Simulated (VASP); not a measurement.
# MgSe (I-4m2) in VASP: further runs, part 2 of 2

VASP 6.6.1.

## 3. Single point, PBE (uniaxial z strain +2.0%)

The input, INCAR:

```
  ALGO = Normal
  EDIFF = 1E-6
  ENCUT = 600
  GGA = PE
  GGA_COMPAT = F
  ISIF = 2
  ISMEAR = -1
  LASPH = T
  LCHARG = F
  LREAL = F
  LWAVE = F
  NBANDS = 11
  NELM = 120
  PREC = Accurate
  SIGMA = 0.02
```

The input, KPOINTS:

```
k-points
0
Gamma
  8 8 8
```

The input, POSCAR:

```
MgSe
1.0
    0.0000000000      2.9735414862      3.0330123159
    2.9735414862      0.0000000000      3.0330123159
    2.9735414862      2.9735414862      0.0000000000
Mg Se
1 1
Direct
    0.0000000000      0.0000000000      0.0000000000
    0.2500000000      0.2500000000      0.2500000000
```

Potentials or basis: VASP PAW PBE potentials, release 64 (Mg, Se).

Run with:

```bash
> cat potpaw_PBE.64/Mg/POTCAR potpaw_PBE.64/Se/POTCAR > POTCAR
> mpirun -np 1 vasp_std > vasp.out
```

OUTCAR:

```text
EDIFF = 1E-6
   ENCUT = 600
   GGA = PE
   ISIF = 2
   ISMEAR = -1
   LASPH = T
   LREAL = F
   NELM = 120
   PREC = Accurate

 ion  position               nearest neighbor table
   1  0.000  0.000  0.000-   2 2.59   2 2.59   2 2.59   2 2.59
   2  0.250  0.250  0.250-   1 2.59   1 2.59   1 2.59   1 2.59

  LATTYP: Found a body centered tetragonal cell.
 ALAT       =     4.2052226981
 C/A-ratio  =     1.4424978336

  Lattice vectors:

 A1 = (  -2.9735414862,   0.0000000000,   3.0330123159)
 A2 = (   2.9735414862,   0.0000000000,   3.0330123159)
 A3 = (   0.0000000000,   2.9735414862,  -3.0330123159)

Analysis of symmetry for initial positions (statically):
=====================================================================
 Subroutine PRICEL returns:
 Original cell was already a primitive cell.

 Routine SETGRP: Setting up the symmetry group for a
 body centered tetragonal supercell.

 Subroutine GETGRP returns: Found  8 space group operations
 (whereof  8 operations were pure point group operations)
 out of a pool of 16 trial point group operations.

The static configuration has the point symmetry D_2d.

Analysis of symmetry for dynamics (positions and initial velocities):
=====================================================================
 Subroutine PRICEL returns:
 Original cell was already a primitive cell.

 Routine SETGRP: Setting up the symmetry group for a
 body centered tetragonal supercell.

 Subroutine GETGRP returns: Found  8 space group operations
 (whereof  8 operations were pure point group operations)
 out of a pool of 16 trial point group operations.

The dynamic configuration has the point symmetry D_2d.

 Subroutine INISYM returns: Found  8 space group operations
 (whereof  8 operations are pure point group operations),
 and found     1 'primitive' translations

----------------------------------------------------------------------------------------

                                     Primitive cell

  volume of cell :      53.6355

  direct lattice vectors                    reciprocal lattice vectors
     0.000000000  2.973541486  3.033012316    -0.168149663  0.168149663  0.164852611
     2.973541486  0.000000000  3.033012316     0.168149663 -0.168149663  0.164852611
     2.973541486  2.973541486  0.000000000     0.168149663  0.168149663 -0.164852611

  length of vectors
     4.247483099  4.247483099  4.205222698     0.289352729  0.289352729  0.289352729

  position of ions in fractional coordinates (direct lattice)
     0.000000000  0.000000000  0.000000000
     0.250000000  0.250000000  0.250000000

  ion indices of the primitive-cell ions
   primitive index   ion index
                 1           1
                 2           2

----------------------------------------------------------------------------------------

 KPOINTS: k-points

Automatic generation of k-mesh.
 Grid dimensions read from file:
 generate k-points for:    8    8    8

 Generating k-lattice:

  Cartesian coordinates                     Fractional coordinates (reciprocal lattice)
    -0.021018708  0.021018708  0.020606576     0.125000000  0.000000000  0.000000000
     0.021018708 -0.021018708  0.020606576     0.000000000  0.125000000  0.000000000
     0.021018708  0.021018708 -0.020606576     0.000000000  0.000000000  0.125000000

  Length of vectors
     0.036169091  0.036169091  0.036169091

  Shift w.r.t. Gamma in fractional coordinates (k-lattice)
     0.000000000  0.000000000  0.000000000

 Subroutine IBZKPT returns following result:
 ===========================================

 Found     59 irreducible k-points:

 Following reciprocal coordinates:
            Coordinates               Weight
  0.000000  0.000000  0.000000      1.000000
  0.125000 -0.000000  0.000000      8.000000
  0.250000 -0.000000  0.000000      8.000000
  0.375000 -0.000000  0.000000      8.000000
  0.500000 -0.000000  0.000000      4.000000
  0.125000  0.125000  0.000000      2.000000
[... 16 lines left out ...]
  0.250000 -0.000000  0.125000     16.000000
  0.375000 -0.000000  0.125000     16.000000
 [... further k-points ...]
   k-points           NKPTS =     59   k-points in BZ     NKDIM =     59   number of bands    NBANDS=     11
   number of dos      NEDOS =    301   number of ions     NIONS =      2
   total plane-waves  NPLWV =  46656
   dimension x,y,z NGX =    36 NGY =   36 NGZ =   36
   dimension x,y,z NGXF=    72 NGYF=   72 NGZF=   72
   ions per type =               1   1
   NGX,Y,Z   is equivalent  to a cutoff of  14.09, 14.09, 14.23 a.u.
   NGXF,Y,Z  is equivalent  to a cutoff of  28.18, 28.18, 28.46 a.u.
 SYSTEM =  unknown system
   PREC   = accura    normal or accurate (medium, high low for compatibility)
   ISTART =      0    job   : 0-new  1-cont  2-samecut
   ICHARG =      2    charge: 1-file 2-atom 10-const
   ISPIN  =      1    spin polarized calculation?
   LNONCOLLINEAR =      F non collinear calculations
   LSORBIT =      F    spin-orbit coupling
   LASPH  =      T    aspherical Exc in radial PAW
   ENCUT  =  600.0 eV  44.10 Ry    6.64 a.u.   8.48  8.48  8.40*2*pi/ulx,y,z
   NELM   =    120;   NELMIN=  2; NELMDL= -5     # of ELM steps
   EDIFF  = 0.1E-05   stopping-criterion for ELM
   LREAL  =      F    real-space projection
   EDIFFG = 0.1E-04   stopping-criterion for IOM
   NSW    =      0    number of steps for IOM
   IBRION =     -1    ionic relax: 0-MD 1-quasi-New 2-CG
   NFREE  =      0    steps in history (QN), initial steepest desc. (CG)
   ISIF   =      2    stress and relaxation
   ISYM   =      2    0-nonsym 1-usesym 2-fastsym
   POTIM  = 0.5000    time-step for ionic-motion
   TEBEG  =    0.0;   TEEND  =   0.0 temperature during run
   PSTRESS=    0.0 pullay stress
   NELECT =       8.0000    total number of electrons
   NUPDOWN=      -1.0000    fix difference up-down
   EMIN   =  10.00;   EMAX   =-10.00  energy-range for DOS
   EFERMI =   0.00;   METHOD = LEGACY
   ISMEAR =    -1;   SIGMA  =   0.02  broadening in eV -4-tet -1-fermi 0-gaus
   EFERMI_NEDOS =   21; number of points for ismear=-14 and -15
   IALGO  =     38    algorithm
   IMIX   =      4    mixing-type and parameters
     AMIX     =   0.40;   BMIX     =  1.00
     AMIX_MAG =   1.60;   BMIX_MAG =  1.00
  volume/ion in A,a.u.               =      26.82       180.98
  Fermi-wavevector in a.u.,A,eV,Ry     =   0.868202  1.640664 10.255727  0.753775
  Thomas-Fermi vector in A             =   1.986846
   LORBIT       =      0    0 simple, 1 ext, 2 COOP (PROOUT), +10 PAW based schemes
   GGA     = PE    functional components
   LHFCALC =     F    Hartree Fock is set to
   AEXX    =    0.0000 exact exchange contribution
   IVDW    =     0    specifies the selected vdW correction
   LEPSILON=     F    determine dielectric tensor
   LRPA    =     F    only Hartree local field effects (RPA)
 non-spin polarized calculation
  energy-cutoff  :      600.00
  volume of cell :       53.64
 maximum number of plane-waves:      1824
 NGX is ok and might be reduce to    36
   NGX = 17   NGY = 17   NGZ = 17

 number of electron       8.0000000 magnetization

 Free energy of the ion-electron system (eV)
  ---------------------------------------------------
  ext. energy  EPLUGINS =         0.00000000
  ---------------------------------------------------
  free energy    TOTEN  =        -7.51908994 eV

  energy without entropy =       -7.51908994  energy(sigma->0) =       -7.51908994

 E-fermi :   0.9948     XC(G=0):  -8.1079

 val. band max:        0.5732793379   @ k =   0.0000   0.0000   0.0000
 cond. band min:       3.1067900667   @ k =   0.0000   0.0000   0.0000
 fundamental gap:      2.5335107288
 Fermi energy:         0.9947956633

 k-point     1 :       0.0000    0.0000    0.0000
  band No.  band energies     occupation
      1     -10.9850      2.00000
      2       0.5174      2.00000
      3       0.5733      2.00000
      4       0.5733      2.00000
      5       3.1068      0.00000
      6       7.6133      0.00000
      7       7.6218      0.00000
      8       7.6218      0.00000
      9      10.6218      0.00000
     10      10.9556      0.00000
     11      12.0846      0.00000
[... 309 lines left out ...]
 k-point    24 :       0.3750   -0.0000    0.1250
  band No.  band energies     occupation
      1     -10.5555      2.00000
      2      -1.9713      2.00000
      3      -0.0057      2.00000
      4       0.0627      2.00000
      5       5.2268      0.00000
      6       7.0336      0.00000
      7       7.8572      0.00000
      8       8.1753      0.00000
      9      10.4618      0.00000
     10      12.0307      0.00000
     11      12.2509      0.00000

 [... further k-points ...]

------------------------ aborting loop because EDIFF is reached ----------------------------------------

  FORCE on cell =-STRESS in cart. coord.  units (eV):
  Direction    XX          YY          ZZ          XY          YZ          ZX
  --------------------------------------------------------------------------------------
  -------------------------------------------------------------------------------------
  Total        0.0906111      0.0906111     -0.0397200      0.0000000      0.0000000      0.0000000
  in kB        2.7066980      2.7066980     -1.1864996      0.0000000      0.0000000      0.0000000
  external PRESSURE =       1.4089654 kB  Pullay stress =       0.0000000 kB

 VOLUME and BASIS-vectors are now :
 -----------------------------------------------------------------------------
  energy-cutoff  :      600.00
  volume of cell :       53.64
      direct lattice vectors                 reciprocal lattice vectors
     0.000000000  2.973541486  3.033012316    -0.168149663  0.168149663  0.164852611
     2.973541486  0.000000000  3.033012316     0.168149663 -0.168149663  0.164852611
     2.973541486  2.973541486  0.000000000     0.168149663  0.168149663 -0.164852611

 POSITION                                       TOTAL-FORCE (eV/Angst)
 -----------------------------------------------------------------------------------
      0.00000      0.00000      0.00000        -0.000000     -0.000000     -0.000000
      1.48677      1.48677      1.51651         0.000000      0.000000      0.000000
 -----------------------------------------------------------------------------------
    total drift:                                0.000000      0.000000      0.000000

  FREE ENERGIE OF THE ION-ELECTRON SYSTEM (eV)
  ---------------------------------------------------
  free  energy   TOTEN  =        -7.5190899362 eV

  energy  without entropy=       -7.5190899362  energy(sigma->0) =       -7.51908994
```

stdout:

```text
POSCAR found type information on POSCAR MgSe
 POSCAR found :  2 types and       2 ions
 scaLAPACK will be used
 LDA part: xc-table for (Slater+PW92), standard interpolation
 POSCAR, INCAR and KPOINTS ok, starting setup
 FFT: planning ... GRIDC
 FFT: planning ... GRID_SOFT
 FFT: planning ... GRID
 WAVECAR not read
 entering main loop
```

Run time: 18 s. Hardware: 1 thread of Intel Xeon 6975P-C (Granite Rapids), shared host; peak memory 0.23 GiB.

Results:

```
Free energy            : -7.5191 eV
Pressure               : 0.1 GPa
Band gap on the k mesh : 2.53 eV
```

Stress tensor (GPa, compression positive):
```
 0.27  0.00  0.00
 0.00  0.27  0.00
 0.00  0.00 -0.12
```

Caveat: the cell differs from its parent crystal (uniaxial z strain +2.0%).

## 4. Single point, PBE (uniaxial z strain +3.0%)

The input, INCAR:

```
SYSTEM = MgSe
PREC = Accurate ; ENCUT = 600
EDIFF = 1E-6 ; ISMEAR = -1
SIGMA = 0.02 ; LREAL = .False.
LASPH = .True. ; NELM = 120
ALGO = Normal ; ISIF = 2
LWAVE = .False. ; LCHARG = .True.
GGA = PE ; LELF = .True.
LVHAR = .True. ; NBANDS = 11
GGA_COMPAT = .False.
```

The input, KPOINTS:

```
regular mesh
0
Gamma
  8 8 8
  0 0 0
```

The input, POSCAR:

```
MgSe
1.0
    0.0000000000      2.9735414862      3.0627477308
    2.9735414862      0.0000000000      3.0627477308
    2.9735414862      2.9735414862      0.0000000000
Mg Se
1 1
Direct
    0.0000000000      0.0000000000      0.0000000000
    0.2500000000      0.2500000000      0.2500000000
```

Run with:

```bash
> cat potpaw_PBE.64/Mg/POTCAR potpaw_PBE.64/Se/POTCAR > POTCAR
> mpirun -np 1 vasp_std > vasp.out
```

Wall time 21 s (1 thread of Intel Xeon 6975P-C (Granite Rapids), shared host); peak memory 0.22 GiB.

Results (log left out):

```yaml
Free_energy: -7.5177 eV
Pressure: -0.3 GPa
Band_gap_on_the_k_mesh: 2.48 eV
```

Stress tensor (GPa, compression positive):
```
-0.10  0.00  0.00
 0.00 -0.10  0.00
 0.00  0.00 -0.72
```

Levels at points of the mesh, in eV from the valence-band top:
```
           k point  band 1  band 2  band 3  band 4  band 5  band 6  band 7  band 8
(0.00, 0.00, 0.00)  -11.54   -0.08    0.00    0.00    2.48    7.00    7.02    7.02
(0.50, 0.00, 0.00)  -11.02   -3.13   -0.46   -0.31    4.09    6.75    6.99    8.04
(0.50, 0.50, 0.00)  -10.88   -2.96   -1.00   -1.00    3.48    4.96   10.21   11.08
(0.50, 0.00, 0.50)  -10.84   -2.83   -1.15   -1.13    3.42    4.75   10.50   10.72
```

Caveat: the cell differs from its parent crystal (uniaxial z strain +3.0%).

## 5. Overview

```csv
cell,gap on the mesh (eV),pressure (GPa)
"a = 4.226, b = 4.226, c = 4.205 Å, angles 60.2, 60.2, 59.7°, 2 atoms",2.59,0.6
"a = 4.247, b = 4.247, c = 4.205 Å, angles 60.3, 60.3, 59.3°, 2 atoms",2.53,0.1
"a = 4.269, b = 4.269, c = 4.205 Å, angles 60.5, 60.5, 59.0°, 2 atoms",2.48,-0.3
```

Alike in all rows: task single point; level PBE; potentials or basis VASP PAW PBE potentials, release 64 (Mg, Se); no spin polarisation; k mesh 8 × 8 × 8; cutoff (eV) 600; smearing fermi-dirac 0.02 eV.

Absolute energies hang on the potentials; compare differences alone.
